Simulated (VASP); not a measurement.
# FeCuH4 (Cmmm) in VASP: single point with PBE

Aim: the single point of FeCuH4 with PBE.

Program: VASP 6.6.1. These are calculated values, not measurements. Logs are shortened: lines on timing, memory, paths and dates and some standing lists are left out, and cuts for length are marked.

## 1. The cell of the first run

The structure is orthorhombic, space group Cmmm (No. 65). Conventional cell: a = 4.932 Å, b = 4.935 Å, c = 2.859 Å, α = 90.00°, β = 90.00°, γ = 90.00°. Within 2.2 Å of Fe (site symmetry mmm) lie 8 H at 1.64 to 1.74 Å. Cu (site symmetry mmm) has 10 H at 1.66 to 2.26 Å within 2.3 Å. Within 2.2 Å of H (site symmetry m2m) lie 5 H at 1.62 to 1.93 Å and 2 Fe at 1.64 Å and 1 Cu at 1.66 Å. Within 2.3 Å of H (site symmetry 2/m) lie 2 Fe at 1.74 Å and 4 H at 1.93 Å and 4 Cu at 2.26 Å.

## 2. Single point, PBE

Input file INCAR:

```
ALGO     = Normal         # electronic algorithm
EDIFF    = 1E-6           # SCF threshold, eV
ENCUT    = 700            # plane-wave cutoff, eV
GGA      = PE             # functional
GGA_COMPAT= False        
ISIF     = 2              # what is computed and relaxed
ISMEAR   = 0              # smearing method
LASPH    = True           # aspherical terms in the spheres
LCHARG   = False          # write CHGCAR
LREAL    = False          # projectors in reciprocal space
LWAVE    = False          # write WAVECAR
NBANDS   = 28             # bands
NELM     = 120            # most SCF steps
PREC     = Accurate       # precision mode
SIGMA    = 0.1            # smearing width, eV
```

Input file KPOINTS:

```
k-points
0
Gamma
  12 12 14
```

Input file POSCAR:

```
FeCuH4
1.0
    2.4660630910     -2.4673691745      0.0000000000
    2.4660630910      2.4673691745      0.0000000000
    0.0000000000      0.0000000000      2.8588064797
Fe Cu H
1 1 4
Direct
    0.0000000000      0.0000000000      0.5000000000
    0.5000000000      0.5000000000      0.0000000000
    0.1639264990      0.8360735010      0.0000000000
    0.8360735010      0.1639264990      0.0000000000
    0.0000000000      0.5000000000      0.5000000000
    0.5000000000      0.0000000000      0.5000000000
```

Potentials or basis: VASP PAW PBE potentials, release 64 (Fe_sv, Cu_sv_GW, H).

Started as:

```
$ cat potpaw_PBE.64/Fe_sv/POTCAR potpaw_PBE.64/Cu_sv_GW/POTCAR potpaw_PBE.64/H/POTCAR > POTCAR
$ mpirun -np 1 vasp_std > vasp.out
```

OUTCAR:

```text
EDIFF = 1E-6
   ENCUT = 700
   GGA = PE
   ISIF = 2
   ISMEAR = 0
   LASPH = True
   LREAL = False
   NELM = 120
   PREC = Accurate

 ion  position               nearest neighbor table
   1  0.000  0.000  0.500-   3 1.64   4 1.64   3 1.64   4 1.64
   2  0.500  0.500  0.000-   3 1.66   4 1.66
   3  0.164  0.836  0.000-   1 1.64   1 1.64   2 1.66
   4  0.836  0.164  0.000-   1 1.64   1 1.64   2 1.66
   5  0.000  0.500  0.500-
   6  0.500  0.000  0.500-

  LATTYP: Found a base centered orthorhombic cell.
 ALAT       =     4.9321261820
 B/A-ratio  =     1.0005296229
 C/A-ratio  =     0.5796296312

  Lattice vectors:

 A1 = (   2.4660630910,  -2.4673691745,   0.0000000000)
 A2 = (   2.4660630910,   2.4673691745,   0.0000000000)
 A3 = (   0.0000000000,   0.0000000000,   2.8588064797)

Analysis of symmetry for initial positions (statically):
=====================================================================
 Subroutine PRICEL returns:
 Original cell was already a primitive cell.

 Routine SETGRP: Setting up the symmetry group for a
 base centered orthorhombic supercell.

 Subroutine GETGRP returns: Found  8 space group operations
 (whereof  8 operations were pure point group operations)
 out of a pool of  8 trial point group operations.

The static configuration has the point symmetry D_2h.

Analysis of symmetry for dynamics (positions and initial velocities):
=====================================================================
 Subroutine PRICEL returns:
 Original cell was already a primitive cell.

 Routine SETGRP: Setting up the symmetry group for a
 base centered orthorhombic supercell.

 Subroutine GETGRP returns: Found  8 space group operations
 (whereof  8 operations were pure point group operations)
 out of a pool of  8 trial point group operations.

The dynamic configuration has the point symmetry D_2h.

 Subroutine INISYM returns: Found  8 space group operations
 (whereof  8 operations are pure point group operations),
 and found     1 'primitive' translations

----------------------------------------------------------------------------------------

                                     Primitive cell

  volume of cell :      34.7899

  direct lattice vectors                    reciprocal lattice vectors
     2.466063091 -2.467369174  0.000000000     0.202752315 -0.202644989  0.000000000
[... 91 lines left out ...]
   LASPH  =      T    aspherical Exc in radial PAW
   ENCUT  =  700.0 eV  51.45 Ry    7.17 a.u.   7.53  7.53  6.17*2*pi/ulx,y,z
   NELM   =    120;   NELMIN=  2; NELMDL= -5     # of ELM steps
   EDIFF  = 0.1E-05   stopping-criterion for ELM
   LREAL  =      F    real-space projection
   EDIFFG = 0.1E-04   stopping-criterion for IOM
   NSW    =      0    number of steps for IOM
   IBRION =     -1    ionic relax: 0-MD 1-quasi-New 2-CG
   NFREE  =      0    steps in history (QN), initial steepest desc. (CG)
   ISIF   =      2    stress and relaxation
   ISYM   =      2    0-nonsym 1-usesym 2-fastsym
   POTIM  = 0.5000    time-step for ionic-motion
   TEBEG  =    0.0;   TEEND  =   0.0 temperature during run
   PSTRESS=    0.0 pullay stress
   NELECT =      39.0000    total number of electrons
   NUPDOWN=      -1.0000    fix difference up-down
   EMIN   =  10.00;   EMAX   =-10.00  energy-range for DOS
   EFERMI =   0.00;   METHOD = LEGACY
   ISMEAR =     0;   SIGMA  =   0.10  broadening in eV -4-tet -1-fermi 0-gaus
   EFERMI_NEDOS =   21; number of points for ismear=-14 and -15
   IALGO  =     38    algorithm
   IMIX   =      4    mixing-type and parameters
     AMIX     =   0.40;   BMIX     =  1.00
     AMIX_MAG =   1.60;   BMIX_MAG =  1.00
  volume/ion in A,a.u.               =       5.80        39.13
  Fermi-wavevector in a.u.,A,eV,Ry     =   1.700639  3.213741 39.350380  2.892171
  Thomas-Fermi vector in A             =   2.780737
   LORBIT       =      0    0 simple, 1 ext, 2 COOP (PROOUT), +10 PAW based schemes
   GGA     = PE    functional components
   LHFCALC =     F    Hartree Fock is set to
   AEXX    =    0.0000 exact exchange contribution
   IVDW    =     0    specifies the selected vdW correction
   LEPSILON=     F    determine dielectric tensor
   LRPA    =     F    only Hartree local field effects (RPA)
 non-spin polarized calculation
 Gauss-broadening in eV      SIGMA  =   0.10
  energy-cutoff  :      700.00
  volume of cell :       34.79
 maximum number of plane-waves:      1500
   NGX = 15   NGY = 15   NGZ = 13

 number of electron      39.0000032 magnetization

 Free energy of the ion-electron system (eV)
  ---------------------------------------------------
  ext. energy  EPLUGINS =         0.00000000
  ---------------------------------------------------
  free energy    TOTEN  =       -23.86512013 eV

  energy without entropy =      -23.85767688  energy(sigma->0) =      -23.86139850

 E-fermi :   7.4553     XC(G=0): -12.5422

 val. band max:        7.4544050019   @ k =  -0.4167   0.1667   0.2857
 cond. band min:       7.4558469197   @ k =  -0.3333   0.1667   0.0714
 fundamental gap:      0.0014419179
 Fermi energy:         7.4553281298

 k-point     1 :       0.0000    0.0000    0.0000
  band No.  band energies     occupation
      1    -105.1287      2.00000
      2     -79.1378      2.00000
      3     -62.7089      2.00000
      4     -62.4503      2.00000
      5     -62.4398      2.00000
      6     -45.4327      2.00000
[... 733 lines left out ...]
     27      21.2321      0.00000
     28      21.5466      0.00000

 [... further k-points ...]
[... 5 lines left out ...]
  --------------------------------------------------------------------------------------
  -------------------------------------------------------------------------------------
  Total       -0.4772558     -0.4831454     -0.5015212      0.0000000      0.0000000      0.0000000
  in kB      -21.9790422    -22.2502726    -23.0965317      0.0000000      0.0000000      0.0000000
  external PRESSURE =     -22.4419489 kB  Pullay stress =       0.0000000 kB

 VOLUME and BASIS-vectors are now :
 -----------------------------------------------------------------------------
  energy-cutoff  :      700.00
  volume of cell :       34.79
      direct lattice vectors                 reciprocal lattice vectors
     2.466063091 -2.467369174  0.000000000     0.202752315 -0.202644989  0.000000000
     2.466063091  2.467369174  0.000000000     0.202752315  0.202644989  0.000000000
     0.000000000  0.000000000  2.858806480     0.000000000  0.000000000  0.349796325

 POSITION                                       TOTAL-FORCE (eV/Angst)
 -----------------------------------------------------------------------------------
      0.00000      0.00000      1.42940        -0.000000      0.000000      0.000000
      2.46606      0.00000      0.00000         0.000000      0.000000      0.000000
      2.46606      1.65843      0.00000        -0.000000      0.010596      0.000000
      2.46606     -1.65843      0.00000        -0.000000     -0.010596     -0.000000
      1.23303      1.23368      1.42940        -0.000000      0.000000      0.000000
      1.23303     -1.23368      1.42940        -0.000000      0.000000      0.000000
 -----------------------------------------------------------------------------------
    total drift:                                0.000000      0.000000     -0.000000

  FREE ENERGIE OF THE ION-ELECTRON SYSTEM (eV)
  ---------------------------------------------------
  free  energy   TOTEN  =       -23.8651201299 eV

  energy  without entropy=      -23.8576768751  energy(sigma->0) =      -23.86139850
```

OSZICAR:

```text
N       E                     dE             d eps       ncg     rms          rms(c)
DAV:   1     0.738933002096E+03    0.73893E+03   -0.29139E+04 29652   0.390E+03
DAV:   2     0.362488919522E+02   -0.70268E+03   -0.68215E+03 29584   0.116E+03
DAV:   3    -0.241418508037E+02   -0.60391E+02   -0.59674E+02 30128   0.336E+02
DAV:   4    -0.269825469858E+02   -0.28407E+01   -0.28365E+01 29676   0.764E+01
DAV:   5    -0.272913328550E+02   -0.30879E+00   -0.30876E+00 28920   0.190E+01    0.181E+01
DAV:   6    -0.265783162692E+02    0.71302E+00   -0.43301E+01 30104   0.323E+02    0.121E+01
DAV:   7    -0.239262443663E+02    0.26521E+01   -0.11864E+01 28004   0.227E+02    0.388E+00
DAV:   8    -0.240101220971E+02   -0.83878E-01   -0.24797E+00 32264   0.462E+01    0.463E+00
DAV:   9    -0.238674908584E+02    0.14263E+00   -0.91098E-01 29864   0.321E+01    0.104E+00
DAV:  10    -0.238669891831E+02    0.50168E-03   -0.76393E-02 32480   0.139E+01    0.364E-01
DAV:  11    -0.238651010823E+02    0.18881E-02   -0.87800E-03 33004   0.492E+00    0.706E-02
DAV:  12    -0.238651219471E+02   -0.20865E-04   -0.44219E-04 27568   0.330E-01    0.269E-02
DAV:  13    -0.238651204123E+02    0.15349E-05   -0.16182E-05 31648   0.124E-01    0.117E-02
DAV:  14    -0.238651201299E+02    0.28232E-06   -0.44736E-06 14032   0.910E-02
   1 F= -.23865120E+02 E0= -.23861399E+02  d E =-.744325E-02
```

stdout:

```text
POSCAR found type information on POSCAR FeCuH
 POSCAR found :  3 types and       6 ions
 scaLAPACK will be used
 LDA part: xc-table for (Slater+PW92), standard interpolation
 POSCAR, INCAR and KPOINTS ok, starting setup
 FFT: planning ... GRIDC
 FFT: planning ... GRID_SOFT
 FFT: planning ... GRID
 WAVECAR not read
 entering main loop
```

It took 5.1 min on 1 thread of AMD EPYC 9R45 (Zen 5), shared host; peak memory 0.63 GiB.

Results:

```yaml
Free_energy: -23.8651 eV
Pressure: -2.2 GPa
Largest_force: 0.011 eV/Å
Band_gap_on_the_k_mesh: zero (an odd number of electrons rules out a gap without spin polarisation)
```

Forces in eV/Å, atoms in the order of the input:
```
Fe   0.000  0.000  0.000
Cu   0.000  0.000  0.000
H    0.000  0.011  0.000
H    0.000 -0.011  0.000
H    0.000  0.000  0.000
H    0.000  0.000  0.000
```

Stress tensor (GPa, compression positive):
```
-2.20  0.00  0.00
 0.00 -2.23  0.00
 0.00  0.00 -2.31
```

Levels at points of the mesh, in eV from the Fermi level:
| k point | band 17 | band 18 | band 19 | band 20 | band 21 | band 22 | band 23 | band 24 |
| --- | --- | --- | --- | --- | --- | --- | --- | --- |
| (0.00, 0.00, 0.00) | -2.01 | -0.65 | -0.28 | -0.15 | 3.16 | 4.61 | 5.97 | 7.02 |
| (0.50, 0.00, 0.00) | -1.44 | -0.98 | -0.59 | -0.34 | 2.60 | 4.87 | 5.28 | 7.58 |
| (0.50, 0.50, 0.00) | -2.44 | -0.70 | -0.61 | -0.22 | 0.50 | 2.00 | 3.61 | 9.79 |
| (0.00, 0.00, 0.50) | -1.74 | -1.48 | -0.47 | 0.44 | 4.57 | 4.93 | 6.30 | 8.44 |
| (0.50, 0.00, 0.50) | -1.84 | -0.98 | -0.37 | -0.25 | 1.59 | 2.60 | 6.54 | 7.58 |
| (0.50, 0.50, 0.50) | -1.10 | -0.65 | -0.52 | -0.49 | -0.35 | 3.11 | 3.19 | 4.03 |

Caveat: the run has no spin polarisation.
